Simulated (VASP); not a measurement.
Input of a VASP 6.6.1 run:

The input POSCAR:

```
Li3Al2
1.0
    2.1939000000      1.3325700000      4.8951200000
   -2.1300300000      1.2640600000      4.8836600000
   -0.0274000000     -2.5704400000      4.8822700000
Li Al
3 2
Direct
    0.5945200000      0.6005100000      0.5941500000
    0.3984400000      0.4123500000      0.4003900000
    0.0000200000      0.0014400000      0.9966800000
    0.1912000000      0.1924900000      0.2064800000
    0.8031900000      0.8006800000      0.8074300000
```

File INCAR.step1:

```
PREC = Accurate ; ENCUT = 520
ISMEAR = 1 ; SIGMA = 0.15
LREAL = F ; LASPH = T
NELM = 60 ; NBANDS = 16
GGA = PE ; ALGO = Normal
EDIFF = 1E-4 ; LWAVE = T
LCHARG = F
```

Contents of INCAR.step2:

```
PREC = Accurate ; ENCUT = 520
EDIFF = 1E-7 ; ISMEAR = 1
SIGMA = 0.15 ; LREAL = F
LASPH = T ; NELM = 60
ALGO = Normal ; ISIF = 2
LWAVE = F ; LCHARG = F
METAGGA = R2SCAN ; LMIXTAU = T
NBANDS = 16 ; ISTART = 1
```

The input KPOINTS:

```
regular mesh
0
Gamma
  4 5 4
```

Potentials or basis: VASP PAW PBE potentials, release 64 (Li_sv, Al).

Launch:

```bash
$ cat potpaw_PBE.64/Li_sv/POTCAR potpaw_PBE.64/Al/POTCAR > POTCAR
$ cp INCAR.step1 INCAR
$ mpirun -np 1 vasp_std > vasp.out
$ cp INCAR.step2 INCAR
$ mpirun -np 1 vasp_std > vasp.out
```

(1) Predict the band gap on the k mesh.

(2) What does it give for the largest force?

Results:

(1) zero (an odd number of electrons rules out a gap without spin polarisation).

(2) 0.222 eV/Å.

Caveat: the k points lie up to 0.42 Å⁻¹ apart, too coarse for converged energies and pressures of a metal; the PAW data sets were made with another functional, which shifts forces and pressure a little.

Run time: the r2SCAN single point behind this (5 atoms in its input) needed 16 min of wall time on one MPI rank of Intel Xeon 8481C. The host was shared, so the time is rough.
